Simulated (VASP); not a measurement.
# Al3Ga2P5 in VASP: notebook, part 2 of 2

VASP 6.6.1. Earlier steps stand in the parts before.

## 3. Single point, PBE

Input file INCAR:

```
ALGO = Normal
EDIFF = 1E-6
ENCUT = 520
GGA = PE
ISIF = 2
ISMEAR = 0
LASPH = T
LCHARG = T
LELF = T
LREAL = F
LVHAR = T
LWAVE = F
NBANDS = 41
NELM = 80
PREC = Accurate
SIGMA = 0.1
```

Input file KPOINTS:

```
k-points
0
Gamma
  4 4 4
```

Input file POSCAR:

```
Al3Ga2P5
1.0
    0.0002833393     -3.9140904854     -0.0000224229
    3.9131189477     -0.0003083055      0.0006829739
   -1.9568072124      1.9617948175     13.6563158709
Al Ga P
3 2 5
Direct
    0.1991316240      0.2003186590      0.4000867734
    0.8002104040      0.8000273230      0.5999200611
    0.0002751041     -0.0005890177      0.0000182677
    0.6003059951      0.5998692446      0.2000373488
    0.3998746521      0.4003673243      0.8000062323
    0.1505780946      0.6505672695      0.3006054650
    0.7492674718      0.2500170210      0.5000003701
    0.3500725760      0.8499906394      0.6993680022
    0.9502600434      0.4498713129      0.9005898053
    0.5500240350      0.0495602242      0.0993676742
```

Potentials or basis: VASP PAW PBE potentials, release 64 (Al, Ga_d, P).

Run with:

```bash
$ cat potpaw_PBE.64/Al/POTCAR potpaw_PBE.64/Ga_d/POTCAR potpaw_PBE.64/P/POTCAR > POTCAR
$ mpirun -np 1 vasp_std > vasp.out
```

OUTCAR:

```text
EDIFF = 1E-6
   ENCUT = 520
   GGA = PE
   ISIF = 2
   ISMEAR = 0
   LASPH = T
   LREAL = F
   NELM = 80
   PREC = Accurate

 ion  position               nearest neighbor table
   1  0.199  0.200  0.400-   6 2.38   6 2.38   7 2.39   7 2.39
   2  0.800  0.800  0.600-   8 2.38   8 2.38   7 2.39   7 2.39
   3  0.000  0.999  0.000-   9 2.38  10 2.38  10 2.38   9 2.38
   4  0.600  0.600  0.200-   6 2.39  10 2.39   6 2.39  10 2.39
   5  0.400  0.400  0.800-   8 2.39   9 2.39   9 2.39   8 2.39
   6  0.151  0.651  0.301-   1 2.38   1 2.38   4 2.39   4 2.39
   7  0.749  0.250  0.500-   2 2.39   1 2.39   2 2.39   1 2.39
   8  0.350  0.850  0.699-   2 2.38   2 2.38   5 2.39   5 2.39
   9  0.950  0.450  0.901-   3 2.38   3 2.38   5 2.39   5 2.39
  10  0.550  0.050  0.099-   3 2.38   3 2.38   4 2.39   4 2.39

  LATTYP: Found a base centered monoclinic cell.
 ALAT       =    61.2264263046
 B/A-ratio  =     0.0904036319
 C/A-ratio  =     0.2609856019
 COS(beta)  =    -0.9970116116

  Lattice vectors:

 A1 = (   7.8256000153,  11.7324640011, -27.3118590763)
 A2 = (  11.7390023023,   7.8180652102, -27.3111985253)
 A3 = (  -5.8693594815,  -5.8660778478,  13.6555880512)

Analysis of symmetry for initial positions (statically):
=====================================================================
 Subroutine PRICEL returns:
 Original cell was already a primitive cell.

 Routine SETGRP: Setting up the symmetry group for a
 base centered monoclinic supercell.

 Subroutine GETGRP returns: Found  1 space group operations
 (whereof  1 operations were pure point group operations)
 out of a pool of  4 trial point group operations.

The static configuration has the point symmetry C_1 .

Analysis of symmetry for dynamics (positions and initial velocities):
=====================================================================
 Subroutine PRICEL returns:
 Original cell was already a primitive cell.

 Routine SETGRP: Setting up the symmetry group for a
 base centered monoclinic supercell.

 Subroutine GETGRP returns: Found  1 space group operations
 (whereof  1 operations were pure point group operations)
 out of a pool of  4 trial point group operations.

The dynamic configuration has the point symmetry C_1 .

 Subroutine INISYM returns: Found  1 space group operations
 (whereof  1 operations are pure point group operations),
 and found     1 'primitive' translations

----------------------------------------------------------------------------------------

                                     Primitive cell

  volume of cell :     209.1693

  direct lattice vectors                    reciprocal lattice vectors
     0.000283339 -3.914090485 -0.000022423    -0.000026534 -0.255487407  0.036698181
     3.913118948 -0.000308305  0.000682974     0.255544238  0.000018289  0.036614189
    -1.956807212  1.961794817 13.656315871    -0.000012780 -0.000000420  0.073224421

  length of vectors
     3.914090496  3.913119019 13.934586343     0.258109613  0.258153940  0.073224422

  position of ions in fractional coordinates (direct lattice)
[... 47 lines left out ...]

 Found     36 irreducible k-points:

 Following reciprocal coordinates:
            Coordinates               Weight
  0.000000  0.000000  0.000000      1.000000
  0.250000  0.000000  0.000000      2.000000
  0.500000  0.000000  0.000000      1.000000
 -0.000000  0.250000  0.000000      2.000000
  0.250000  0.250000  0.000000      2.000000
  0.500000  0.250000 -0.000000      2.000000
[... 16 lines left out ...]
  0.000000 -0.250000  0.250000      2.000000
  0.250000 -0.250000  0.250000      2.000000
 [... further k-points ...]
   k-points           NKPTS =     36   k-points in BZ     NKDIM =     36   number of bands    NBANDS=     41
   number of dos      NEDOS =    301   number of ions     NIONS =     10
   total plane-waves  NPLWV =  97200
   dimension x,y,z NGX =    30 NGY =   30 NGZ =  108
   dimension x,y,z NGXF=    60 NGYF=   60 NGZF=  216
   ions per type =               3   2   5
   NGX,Y,Z   is equivalent  to a cutoff of  12.74, 12.75, 12.88 a.u.
   NGXF,Y,Z  is equivalent  to a cutoff of  25.48, 25.49, 25.77 a.u.
 SYSTEM =  unknown system
   PREC   = accura    normal or accurate (medium, high low for compatibility)
   ISTART =      0    job   : 0-new  1-cont  2-samecut
   ICHARG =      2    charge: 1-file 2-atom 10-const
   ISPIN  =      1    spin polarized calculation?
   LNONCOLLINEAR =      F non collinear calculations
   LSORBIT =      F    spin-orbit coupling
   LASPH  =      T    aspherical Exc in radial PAW
   ENCUT  =  520.0 eV  38.22 Ry    6.18 a.u.   7.28  7.28 25.91*2*pi/ulx,y,z
   NELM   =     80;   NELMIN=  2; NELMDL= -5     # of ELM steps
   EDIFF  = 0.1E-05   stopping-criterion for ELM
   LREAL  =      F    real-space projection
[... 7 lines left out ...]
   TEBEG  =    0.0;   TEEND  =   0.0 temperature during run
   PSTRESS=    0.0 pullay stress
   NELECT =      60.0000    total number of electrons
   NUPDOWN=      -1.0000    fix difference up-down
   EMIN   =  10.00;   EMAX   =-10.00  energy-range for DOS
   EFERMI =   0.00;   METHOD = LEGACY
   ISMEAR =     0;   SIGMA  =   0.10  broadening in eV -4-tet -1-fermi 0-gaus
   EFERMI_NEDOS =   21; number of points for ismear=-14 and -15
   IALGO  =     38    algorithm
   IMIX   =      4    mixing-type and parameters
     AMIX     =   0.40;   BMIX     =  1.00
     AMIX_MAG =   1.60;   BMIX_MAG =  1.00
  volume/ion in A,a.u.               =      20.92       141.15
  Fermi-wavevector in a.u.,A,eV,Ry     =   1.079674  2.040288 15.860253  1.165696
  Thomas-Fermi vector in A             =   2.215645
   LORBIT       =      0    0 simple, 1 ext, 2 COOP (PROOUT), +10 PAW based schemes
   GGA     = PE    functional components
   LHFCALC =     F    Hartree Fock is set to
   AEXX    =    0.0000 exact exchange contribution
   IVDW    =     0    specifies the selected vdW correction
   LEPSILON=     F    determine dielectric tensor
   LRPA    =     F    only Hartree local field effects (RPA)
 non-spin polarized calculation
 Gauss-broadening in eV      SIGMA  =   0.10
  energy-cutoff  :      520.00
  volume of cell :      209.17
 maximum number of plane-waves:      5663
 NGX is ok and might be reduce to    30

 number of electron      60.0000006 magnetization

 Free energy of the ion-electron system (eV)
  ---------------------------------------------------
  ext. energy  EPLUGINS =         0.00000000
  ---------------------------------------------------
  free energy    TOTEN  =       -49.18818348 eV

  energy without entropy =      -49.18818348  energy(sigma->0) =      -49.18818348

 E-fermi :   4.7730     XC(G=0):  -9.3297

 val. band max:        4.3428883516   @ k =   0.0000   0.0000   0.0000
 cond. band min:       5.9403129116   @ k =   0.0000   0.0000   0.0000
 fundamental gap:      1.5974245600
 Fermi energy:         4.7730074825

 k-point     1 :       0.0000    0.0000    0.0000
  band No.  band energies     occupation
      1      -9.9808      2.00000
      2      -9.9784      2.00000
      3      -9.9057      2.00000
      4      -9.9057      2.00000
      5      -9.9048      2.00000
      6      -9.9046      2.00000
[... 1045 lines left out ...]
     40       9.8493      0.00000
     41      10.1250      0.00000

 [... further k-points ...]

------------------------ aborting loop because EDIFF is reached ----------------------------------------

  FORCE on cell =-STRESS in cart. coord.  units (eV):
  Direction    XX          YY          ZZ          XY          YZ          ZX
  --------------------------------------------------------------------------------------
  -------------------------------------------------------------------------------------
  Total       -0.0821231     -0.1105622     -0.0853930      0.0071428     -0.0241555     -0.0151488
  in kB       -0.6290393     -0.8468748     -0.6540862      0.0547115     -0.1850239     -0.1160355
  external PRESSURE =      -0.7100001 kB  Pullay stress =       0.0000000 kB

 VOLUME and BASIS-vectors are now :
 -----------------------------------------------------------------------------
  energy-cutoff  :      520.00
  volume of cell :      209.17
      direct lattice vectors                 reciprocal lattice vectors
     0.000283339 -3.914090485 -0.000022423    -0.000026534 -0.255487407  0.036698181
     3.913118948 -0.000308305  0.000682974     0.255544238  0.000018289  0.036614189
    -1.956807212  1.961794817 13.656315871    -0.000012780 -0.000000420  0.073224421

 POSITION                                       TOTAL-FORCE (eV/Angst)
 -----------------------------------------------------------------------------------
      0.00103      0.00541      5.46384        -0.001718     -0.006980     -0.001048
      1.95690     -1.95542      8.19323        -0.002637      0.000817      0.003672
      3.91078     -0.00135      0.00093         0.005512      0.000792     -0.003666
      1.95610     -1.95740      2.73217         0.001735      0.000224     -0.006774
      0.00134      0.00418     10.92540        -0.005012     -0.001095     -0.000778
      1.95756      0.00015      4.10560        -0.002102      0.004797      0.009690
      0.00015     -1.95188      6.82832         0.004095     -0.004348     -0.002442
      1.95769      0.00154      9.55136         0.000332      0.005673     -0.006619
     -0.00161     -1.95277     12.29902         0.000953     -0.002092      0.009083
     -0.00035     -1.95792      1.35702        -0.001158      0.002212     -0.001117
 -----------------------------------------------------------------------------------
    total drift:                               -0.000171     -0.000198      0.000004

  FREE ENERGIE OF THE ION-ELECTRON SYSTEM (eV)
  ---------------------------------------------------
  free  energy   TOTEN  =       -49.1881834752 eV

  energy  without entropy=      -49.1881834752  energy(sigma->0) =      -49.18818348
```

Run time: 7.2 min. Hardware: 1 thread of AMD EPYC 7R43 (Zen 3), shared host; peak memory 0.4 GiB.

What came out:

| Item | Value |
| --- | --- |
| Free energy | -49.1882 eV |
| Pressure | -0.1 GPa |
| Largest force | 0.011 eV/Å |
| Band gap on the k mesh | 1.60 eV |

Forces on the atoms (eV/Å):
```
Al  -0.002 -0.007 -0.001
Al  -0.003  0.001  0.004
Al   0.006  0.001 -0.004
Ga   0.002  0.000 -0.007
Ga  -0.005 -0.001 -0.001
P   -0.002  0.005  0.010
P    0.004 -0.004 -0.002
P    0.000  0.006 -0.007
P    0.001 -0.002  0.009
P   -0.001  0.002 -0.001
```

Levels at points of the mesh, in eV from the valence-band top:
```tsv
k point	band 28	band 29	band 30	band 31	band 32	band 33
(0.00, 0.00, 0.00)	-0.02	-0.02	0.00	1.60	1.81	2.19
(0.50, 0.00, 0.00)	-0.93	-0.87	-0.83	2.03	2.82	3.00
(0.00, 0.50, 0.00)	-0.93	-0.88	-0.83	2.03	2.81	3.00
(0.50, 0.50, 0.00)	-2.52	-2.23	-2.23	1.66	2.06	2.34
(0.00, 0.00, 0.50)	-0.43	-0.33	-0.33	1.62	1.99	2.00
(0.50, 0.00, 0.50)	-0.93	-0.87	-0.83	2.03	2.81	3.00
(0.00, 0.50, 0.50)	-0.93	-0.88	-0.83	2.03	2.81	3.00
(0.50, 0.50, 0.50)	-2.52	-2.23	-2.23	1.66	2.06	2.34
```
